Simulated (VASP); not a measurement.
Input of a VASP 6.6.1 run:

The input POSCAR:

```
HfO2
1.0
    4.8303711780      0.0000000000      0.0000000000
    0.0000000000      4.8303711780      0.0000000000
    0.0000000000      0.0000000000      3.2097646767
Hf O
2 4
Direct
    0.0000000000      0.0000000000      0.0000000000
    0.5000000000      0.5000000000      0.5000000000
    0.3050323812      0.3050323812      0.0000000000
    0.1949676188      0.8050323812      0.5000000000
    0.8050323812      0.1949676188      0.5000000000
    0.6949676188      0.6949676188      0.0000000000
```

INCAR.step1

```
SYSTEM = HfO2
PREC = Accurate
ENCUT = 600
ISMEAR = -1
SIGMA = 0.03
LREAL = .FALSE.
LASPH = .TRUE.
NELM = 60
GGA = PE
ALGO = Normal
EDIFF = 1E-4
LWAVE = .TRUE.
LCHARG = .FALSE.
```

Contents of INCAR.step2:

```
SYSTEM = HfO2
PREC = Accurate
ENCUT = 600
EDIFF = 1E-7
ISMEAR = -1
SIGMA = 0.03
LREAL = .FALSE.
LASPH = .TRUE.
NELM = 60
ALGO = Normal
ISIF = 3
LWAVE = .FALSE.
LCHARG = .FALSE.
METAGGA = R2SCAN
LMIXTAU = .TRUE.
LUSE_VDW = .TRUE.
IVDW_NL = 2
BPARAM = 11.95
CPARAM = 0.0093
IBRION = 2
NSW = 100
EDIFFG = -0.01
ISTART = 1
```

File KPOINTS:

```
Automatic mesh
0
G
  6 6 8
  0 0 0
```

Potentials or basis: VASP PAW PBE potentials, release 64 (Hf_pv, O).

Command:

```bash
$ cat potpaw_PBE.64/Hf_pv/POTCAR potpaw_PBE.64/O/POTCAR > POTCAR
$ cp INCAR.step1 INCAR
$ mpirun -np 1 vasp_std > vasp.out
$ cp INCAR.step2 INCAR
$ mpirun -np 1 vasp_std > vasp.out
```

(1) What does it give for the relaxed cell?

(2) Estimate the band gap on the k mesh.

(3) Predict the relaxed volume.

(4) Estimate the space group after relaxing (to 0.1 Å).

## Answers

(1) a = 4.803 Å, b = 4.803 Å, c = 3.203 Å, α = 90.00°, β = 90.00°, γ = 90.00°.

(2) 4.53 eV.

(3) 12.32 Å³/atom.

(4) P4_2/mnm (No. 136).

Caveat: the structure was generated, so it needn't be the stable form of HfO2; the PAW data sets were made with another functional, which shifts forces and pressure a little; spin-orbit coupling is left out, which moves the levels of the heavy elements.

Timing: the VASP run behind this (6 atoms in its input) took 21 min on one MPI rank of Intel Xeon 6975P-C (Granite Rapids). The host was shared with other jobs.
